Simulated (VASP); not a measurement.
# Ga16As15H (a cell with a defect) (H_As) in VASP: single point with PBE

Aim: the single point of Ga16As15H (a cell with a defect) (H_As) with PBE.

Program: VASP 6.6.1. These are calculated values, not measurements. Logs are shortened: lines on timing, memory, paths and dates and some standing lists are left out, and cuts for length are marked.

## Step 1: The cell of the first run

The cell holds a defect, 32 atoms: a = 9.812 Å, b = 9.812 Å, c = 9.812 Å, α = 109.47°, β = 109.47°, γ = 109.47°.

## Step 2: Single point, PBE

INCAR reads:

```
  PREC = Accurate
  ENCUT = 400
  EDIFF = 1E-6
  ISMEAR = -1
  SIGMA = 0.01
  LREAL = Auto
  LASPH = True
  NELM = 120
  ALGO = Normal
  ISIF = 2
  LWAVE = False
  LCHARG = False
  GGA = PE
  NBANDS = 164
  GGA_COMPAT = False
```

KPOINTS reads:

```
Automatic mesh
0
Gamma
  2 2 2
  0.5 0.5 0.5
```

POSCAR reads:

```
Ga16As15H
1.0
   -5.6649742041      5.6649742041     -5.6649742041
    5.6649742041      5.6649742041      5.6649742041
    5.6649742041     -5.6649742041     -5.6649742041
Ga As H
16 15 1
Direct
    0.0259341460     -0.0018519816     -0.0023031388
    0.0063921952      0.2578628082      0.7620217996
   -0.0150403304      0.5030218608      0.5025226691
    0.0063573564      0.7624337123      0.2573261352
    0.2505496453      0.0054819760      0.7370858278
    0.2506508544      0.2960801225      0.4733130182
    0.2506787309      0.4737789034      0.2955350237
    0.2505537939      0.7377078276      0.0050697497
    0.4946678415      0.0066303255      0.5014577455
    0.4753132543      0.2230698228      0.2224590501
    0.4946753007      0.5019612012      0.0061353956
    0.5165382665      0.7688340753      0.7683276022
    0.7622308326      0.0104706668      0.2594571319
    0.7623525874      0.2599095198      0.0099858501
    0.7388304569      0.4986418970      0.7477467603
    0.7388728857      0.7482994301      0.4982145650
   -0.0003727337     -0.0010890562      0.7422184072
    0.0046332554      0.2635056351      0.5119105740
    0.0046911925      0.5123604298      0.2630078651
   -0.0004345270      0.7426318041     -0.0016403497
    0.2505294677      0.0310242260      0.4896721573
    0.2505622112      0.4903349958      0.0305243304
    0.2507503193      0.7551339792      0.7546659045
    0.5014629873     -0.0062033652      0.2493413724
    0.5015515797      0.2498303845     -0.0068533545
    0.4965804690      0.5095025626      0.7578881960
    0.4965547824      0.7583838204      0.5089820259
    0.7826058066      0.0191627083      0.0187132953
    0.7505380026      0.2537135640      0.7532859156
    0.7187977284      0.4873632943      0.4868521028
    0.7505362899      0.7537874129      0.2532546097
    0.2503573745      0.1380254171      0.1377957944
```

Potentials or basis: VASP PAW PBE potentials, release 64 (Ga_d, As, H).

Run with:

```console
$ cat potpaw_PBE.64/Ga_d/POTCAR potpaw_PBE.64/As/POTCAR potpaw_PBE.64/H/POTCAR > POTCAR
$ mpirun -np 1 vasp_std > vasp.out
```

OUTCAR:

```text
PREC = Accurate
   ENCUT = 400
   EDIFF = 1E-6
   ISMEAR = -1
   LREAL = Auto
   LASPH = True
   NELM = 120
   ISIF = 2
   GGA = PE

 ion  position               nearest neighbor table
   1  0.026  0.998  0.998-  32 1.83  20 2.44  17 2.44  28 2.53
   2  0.006  0.258  0.762-  22 2.45  17 2.46  18 2.47  29 2.47
   3  0.985  0.503  0.503-  18 2.45  19 2.45  30 2.51  23 2.52
   4  0.006  0.762  0.257-  21 2.45  20 2.46  19 2.47  31 2.47
   5  0.251  0.005  0.737-  17 2.46  25 2.46  23 2.52  21 2.52
   6  0.251  0.296  0.473-  26 2.50  18 2.50  21 2.66   7 2.85
[... 23 lines left out ...]
  30  0.719  0.487  0.487-  15 2.46  16 2.46   3 2.51  10 2.53
  31  0.751  0.754  0.253-  16 2.46  13 2.46   4 2.47  11 2.47
  32  0.250  0.138  0.138-   1 1.83  10 1.83

  LATTYP: Found a body centered cubic cell.
 ALAT       =    11.3299484082

  Lattice vectors:

 A1 = (  -5.6649742041,   5.6649742041,  -5.6649742041)
 A2 = (   5.6649742041,   5.6649742041,   5.6649742041)
 A3 = (   5.6649742041,  -5.6649742041,  -5.6649742041)

Analysis of symmetry for initial positions (statically):
=====================================================================
 Subroutine PRICEL returns:
 Original cell was already a primitive cell.

 Routine SETGRP: Setting up the symmetry group for a
 body centered cubic supercell.

 Subroutine GETGRP returns: Found  1 space group operations
 (whereof  1 operations were pure point group operations)
 out of a pool of 48 trial point group operations.

The static configuration has the point symmetry C_1 .

Analysis of symmetry for dynamics (positions and initial velocities):
=====================================================================
 Subroutine PRICEL returns:
 Original cell was already a primitive cell.

 Routine SETGRP: Setting up the symmetry group for a
 body centered cubic supercell.

 Subroutine GETGRP returns: Found  1 space group operations
 (whereof  1 operations were pure point group operations)
 out of a pool of 48 trial point group operations.

The dynamic configuration has the point symmetry C_1 .

 Subroutine INISYM returns: Found  1 space group operations
 (whereof  1 operations are pure point group operations),
 and found     1 'primitive' translations

----------------------------------------------------------------------------------------

                                     Primitive cell

  volume of cell :     727.1999

  direct lattice vectors                    reciprocal lattice vectors
    -5.664974204  5.664974204 -5.664974204     0.000000000  0.088261655 -0.088261655
     5.664974204  5.664974204  5.664974204     0.088261655  0.088261655  0.000000000
     5.664974204 -5.664974204 -5.664974204     0.088261655  0.000000000 -0.088261655

  length of vectors
     9.812023145  9.812023145  9.812023145     0.124820830  0.124820830  0.124820830

  position of ions in fractional coordinates (direct lattice)
     0.025934146  0.998148018  0.997696861
     0.006392195  0.257862808  0.762021800
     0.984959670  0.503021861  0.502522669
     0.006357356  0.762433712  0.257326135
     0.250549645  0.005481976  0.737085828
     0.250650854  0.296080123  0.473313018
[... 24 lines left out ...]
     0.750536290  0.753787413  0.253254610
     0.250357374  0.138025417  0.137795794

  ion indices of the primitive-cell ions
   primitive index   ion index
                 1           1
                 2           2
                 3           3
                 4           4
                 5           5
                 6           6
[... 24 lines left out ...]
                31          31
                32          32

----------------------------------------------------------------------------------------

 KPOINTS: Automatic mesh

Automatic generation of k-mesh.
 Grid dimensions read from file:
 generate k-points for:    2    2    2

 Generating k-lattice:

  Cartesian coordinates                     Fractional coordinates (reciprocal lattice)
     0.000000000  0.044130828 -0.044130828     0.500000000  0.000000000  0.000000000
     0.044130828  0.044130828  0.000000000     0.000000000  0.500000000  0.000000000
     0.044130828  0.000000000 -0.044130828     0.000000000  0.000000000  0.500000000

  Length of vectors
     0.062410415  0.062410415  0.062410415

  Shift w.r.t. Gamma in fractional coordinates (k-lattice)
     0.500000000  0.500000000  0.500000000

 Subroutine IBZKPT returns following result:
 ===========================================

 Found      4 irreducible k-points:

 Following reciprocal coordinates:
            Coordinates               Weight
  0.250000  0.250000  0.250000      2.000000
 -0.250000  0.250000  0.250000      2.000000
  0.250000 -0.250000  0.250000      2.000000
  0.250000  0.250000 -0.250000      2.000000
   k-points           NKPTS =      4   k-points in BZ     NKDIM =      4   number of bands    NBANDS=    164
   number of dos      NEDOS =    301   number of ions     NIONS =     32
   total plane-waves  NPLWV = 262144
   dimension x,y,z NGX =    64 NGY =   64 NGZ =   64
   dimension x,y,z NGXF=   128 NGYF=  128 NGZF=  128
   ions per type =              16  15   1
   NGX,Y,Z   is equivalent  to a cutoff of  10.84, 10.84, 10.84 a.u.
   NGXF,Y,Z  is equivalent  to a cutoff of  21.69, 21.69, 21.69 a.u.
 SYSTEM =  unknown system
   PREC   = accura    normal or accurate (medium, high low for compatibility)
   ISTART =      0    job   : 0-new  1-cont  2-samecut
   ICHARG =      2    charge: 1-file 2-atom 10-const
   ISPIN  =      1    spin polarized calculation?
   LNONCOLLINEAR =      F non collinear calculations
   LSORBIT =      F    spin-orbit coupling
   LASPH  =      T    aspherical Exc in radial PAW
   ENCUT  =  400.0 eV  29.40 Ry    5.42 a.u.  16.00 16.00 16.00*2*pi/ulx,y,z
   NELM   =    120;   NELMIN=  2; NELMDL= -5     # of ELM steps
   EDIFF  = 0.1E-05   stopping-criterion for ELM
   LREAL  =      T    real-space projection
   EDIFFG = 0.1E-04   stopping-criterion for IOM
   NSW    =      0    number of steps for IOM
   IBRION =     -1    ionic relax: 0-MD 1-quasi-New 2-CG
   NFREE  =      0    steps in history (QN), initial steepest desc. (CG)
   ISIF   =      2    stress and relaxation
   ISYM   =      2    0-nonsym 1-usesym 2-fastsym
   POTIM  = 0.5000    time-step for ionic-motion
   TEBEG  =    0.0;   TEEND  =   0.0 temperature during run
   PSTRESS=    0.0 pullay stress
   NELECT =     284.0000    total number of electrons
   NUPDOWN=      -1.0000    fix difference up-down
   EMIN   =  10.00;   EMAX   =-10.00  energy-range for DOS
   EFERMI =   0.00;   METHOD = LEGACY
   ISMEAR =    -1;   SIGMA  =   0.01  broadening in eV -4-tet -1-fermi 0-gaus
   EFERMI_NEDOS =   21; number of points for ismear=-14 and -15
   IALGO  =     38    algorithm
   IMIX   =      4    mixing-type and parameters
     AMIX     =   0.40;   BMIX     =  1.00
     AMIX_MAG =   1.60;   BMIX_MAG =  1.00
  volume/ion in A,a.u.               =      22.72       153.36
  Fermi-wavevector in a.u.,A,eV,Ry     =   1.196639  2.261319 19.482780  1.431944
  Thomas-Fermi vector in A             =   2.332574
   LORBIT       =      0    0 simple, 1 ext, 2 COOP (PROOUT), +10 PAW based schemes
   GGA     = PE    functional components
   LHFCALC =     F    Hartree Fock is set to
   AEXX    =    0.0000 exact exchange contribution
   IVDW    =     0    specifies the selected vdW correction
   LEPSILON=     F    determine dielectric tensor
   LRPA    =     F    only Hartree local field effects (RPA)
 non-spin polarized calculation
  energy-cutoff  :      400.00
  volume of cell :      727.20
 maximum number of plane-waves:     13258
   NGX = 31   NGY = 31   NGZ = 31

 number of electron     284.0000003 magnetization

 Free energy of the ion-electron system (eV)
  ---------------------------------------------------
  ext. energy  EPLUGINS =         0.00000000
  ---------------------------------------------------
  free energy    TOTEN  =      -128.12958516 eV

  energy without entropy =     -128.12958516  energy(sigma->0) =     -128.12958516

 E-fermi :   3.5817     XC(G=0):  -9.4705

 val. band max:        3.3532264833   @ k =   0.2500   0.2500   0.2500
 cond. band min:       4.1065273736   @ k =   0.2500   0.2500  -0.2500
 fundamental gap:      0.7533008903
 Fermi energy:         3.5816826809

 k-point     1 :       0.2500    0.2500    0.2500
  band No.  band energies     occupation
      1     -11.4341      2.00000
      2     -11.4191      2.00000
      3     -11.4166      2.00000
      4     -11.3847      2.00000
      5     -11.3834      2.00000
      6     -11.3703      2.00000
[... 146 lines left out ...]
    153       5.8885      0.00000
    154       5.9872      0.00000

 k-point     2 :      -0.2500    0.2500    0.2500
  band No.  band energies     occupation
      1     -11.4341      2.00000
      2     -11.4192      2.00000
      3     -11.4166      2.00000
      4     -11.3848      2.00000
      5     -11.3834      2.00000
      6     -11.3703      2.00000
[... 146 lines left out ...]
    153       6.3936      0.00000
    154       6.4176      0.00000

 k-point     3 :       0.2500   -0.2500    0.2500
  band No.  band energies     occupation
      1     -11.4341      2.00000
      2     -11.4192      2.00000
      3     -11.4166      2.00000
      4     -11.3848      2.00000
      5     -11.3833      2.00000
      6     -11.3703      2.00000
[... 146 lines left out ...]
    153       6.4194      0.00000
    154       6.4786      0.00000

 k-point     4 :       0.2500    0.2500   -0.2500
  band No.  band energies     occupation
      1     -11.4341      2.00000
      2     -11.4192      2.00000
      3     -11.4166      2.00000
      4     -11.3848      2.00000
      5     -11.3833      2.00000
      6     -11.3703      2.00000
[... 146 lines left out ...]
    153       6.4198      0.00000
    154       6.4790      0.00000
 [bands above 154 left out]

------------------------ aborting loop because EDIFF is reached ----------------------------------------

  FORCE on cell =-STRESS in cart. coord.  units (eV):
  Direction    XX          YY          ZZ          XY          YZ          ZX
  --------------------------------------------------------------------------------------
  -------------------------------------------------------------------------------------
  Total       11.6388195      1.2750003      1.2821231      0.0072871     -0.9408818      0.0026475
  in kB       25.6428159      2.8090992      2.8247923      0.0160550     -2.0729644      0.0058330
  external PRESSURE =      10.4255692 kB  Pullay stress =       0.0000000 kB

 VOLUME and BASIS-vectors are now :
 -----------------------------------------------------------------------------
  energy-cutoff  :      400.00
  volume of cell :      727.20
      direct lattice vectors                 reciprocal lattice vectors
    -5.664974204  5.664974204 -5.664974204     0.000000000  0.088261655 -0.088261655
     5.664974204  5.664974204  5.664974204     0.088261655  0.088261655  0.000000000
     5.664974204 -5.664974204 -5.664974204     0.088261655  0.000000000 -0.088261655

 POSITION                                       TOTAL-FORCE (eV/Angst)
 -----------------------------------------------------------------------------------
     11.15949      0.14947     -0.14436         0.001179      0.012513     -0.012065
      5.74141     -2.81984     -2.89226        -0.017915      0.008508      0.005706
      0.11661      5.58260     -5.57694         0.023728      0.018909     -0.018830
      5.74090      2.89744      2.82541        -0.016897     -0.004241     -0.007063
      2.78727     -2.72516     -5.56387        -0.017015     -0.005592     -0.007746
      2.93866      0.41591     -2.42395         0.003560      0.114421      0.117473
[... 24 lines left out ...]
      1.45310      7.08727     -1.41626        -0.019538     -0.000440      0.002139
      0.14425      1.41957     -1.41697         0.091780      0.004537      0.000509
 -----------------------------------------------------------------------------------
    total drift:                               -0.016105      0.002091     -0.007299

  FREE ENERGIE OF THE ION-ELECTRON SYSTEM (eV)
  ---------------------------------------------------
  free  energy   TOTEN  =      -128.1295851586 eV

  energy  without entropy=     -128.1295851586  energy(sigma->0) =     -128.12958516
```

Wall time 23 min (1 thread of AMD EPYC 7R13, shared host); peak memory 0.66 GiB.

Results:

```yaml
Free_energy: -128.1296 eV
Pressure: 1.0 GPa
Largest_force: 0.164 eV/Å
Band_gap_on_the_k_mesh: 0.75 eV
```

Forces on the atoms (eV/Å):
```
Ga   0.001  0.013 -0.012
Ga  -0.018  0.009  0.006
Ga   0.024  0.019 -0.019
Ga  -0.017 -0.004 -0.007
Ga  -0.017 -0.006 -0.008
Ga   0.004  0.114  0.117
Ga   0.003 -0.116 -0.115
Ga  -0.019  0.009  0.007
Ga  -0.016 -0.006 -0.007
Ga   0.002 -0.012  0.011
Ga  -0.016  0.008  0.007
Ga   0.021 -0.022  0.022
Ga   0.031 -0.012 -0.008
Ga   0.033  0.008  0.013
Ga   0.031 -0.005 -0.011
Ga   0.032  0.011  0.005
As  -0.028  0.006  0.012
As  -0.026  0.003  0.004
As  -0.023 -0.006  0.003
As  -0.029 -0.021 -0.007
As   0.051 -0.009 -0.010
As   0.049  0.005  0.009
As   0.000 -0.001  0.003
As  -0.033 -0.011 -0.024
As  -0.026  0.013  0.009
As  -0.027  0.007 -0.001
As  -0.029  0.002 -0.008
As  -0.003 -0.015  0.018
As  -0.020  0.000  0.002
As  -0.007  0.015 -0.016
As  -0.020  0.000  0.002
H    0.092  0.005  0.001
```

Stress tensor (GPa, compression positive):
```
 2.56  0.00  0.00
 0.00  0.28 -0.21
 0.00 -0.21  0.28
```
